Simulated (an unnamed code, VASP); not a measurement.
# Nb: VASP beside the unnamed code

The input INCAR:

```
ALGO     = Normal         # electronic algorithm
EDIFF    = 1E-7           # SCF threshold, eV
EDIFFG   = -0.001         # ionic threshold
ENCUT    = 600            # plane-wave cutoff, eV
IBRION   = 2              # ionic algorithm
ISIF     = 3              # what is computed and relaxed
ISMEAR   = -1             # smearing method
LASPH    = True           # aspherical terms in the spheres
LCHARG   = False          # write CHGCAR
LREAL    = False          # projectors in reciprocal space
LWAVE    = False          # write WAVECAR
NELM     = 100            # most SCF steps
NSW      = 80             # ionic steps
PREC     = Accurate       # precision mode
SIGMA    = 0.15           # smearing width, eV
```

File KPOINTS:

```
k-points
0
Gamma
  26 26 26
```

The input POSCAR:

```
Nb
1.0
   -1.6240203872      1.6240203872      1.6240203872
    1.6240203872     -1.6240203872      1.6240203872
    1.6240203872      1.6240203872     -1.6240203872
Nb
1
Direct
    0.0000000000      0.0000000000      0.0000000000
```

Input for the unnamed code:

```yaml
crystal:
  lattice:
    - [-1.6240203872, 1.6240203872, 1.6240203872]
    - [1.6240203872, -1.6240203872, 1.6240203872]
    - [1.6240203872, 1.6240203872, -1.6240203872]
  atoms:
    - { symbol: Nb, position: [0.0, 0.0, 0.0] }
basis:
  ecutwfc: 420
kpoints:
  mp_grid: { grid: [26, 26, 26] }
hamiltonian:
  xc: lda
  pseudopotentials: { kind: paw, paw: { folder: soft_1 } }
scf:
  occupations: { method: fermi_dirac, width: 0.15 }
output:
  forces: true
  stress: true
  eigenvalues: true
relax:
  adjacent_minimum: "off"
  f_tol: 0.001
  max_steps: 60
  cell: { stress_tol: 0.01 }
```

Alike in both runs: task relaxation of cell and atoms; functional LDA; k mesh 26 × 26 × 26; occupations fermi-dirac, width 0.15 eV; no spin polarisation.

```csv
,VASP,unnamed code
version,VASP 6.6.1,unnamed code
potentials or method,"VASP PAW LDA potentials, release 64 (Nb_sv), cutoff 600 eV","scalar-relativistic, plane waves, PAW"
valence electrons in the cell,13,13
```

The unnamed code gave:

```
gap on the k mesh at the Fermi level, each at its own relaxed structure (eV) : none
relaxed volume (Å³/atom)                                                     : 17.17
relaxed cell length with the largest relative difference (Å)                 : 2.815
```

Task: Which values does VASP return?

Result: gap on the k mesh at the Fermi level, each at its own relaxed structure (eV): none; relaxed volume (Å³/atom): 17.16; relaxed cell length with the largest relative difference (Å): 2.814.

LDA's correlation is that of Perdew and Zunger in VASP and of Perdew and Wang (1992) in the unnamed code. A gap of «none» marks a metal or a gap that the smearing closes.

Time and hardware:

- unnamed code: 6.4 s of wall time on 4 threads of an Intel Xeon Platinum 8259CL (Skylake/Cascade Lake), started by `dft run input.yaml --threads 4 --pin off --max-ram 10240MiB --backend cpu --events-out ev --progress --plain --runs-dir out`.

Each time is that of a single run on a shared host, so it is rough. The unnamed code's time covers its whole relaxation, of 4 steps. The unnamed code was a development build. These times show the scale of the cost.
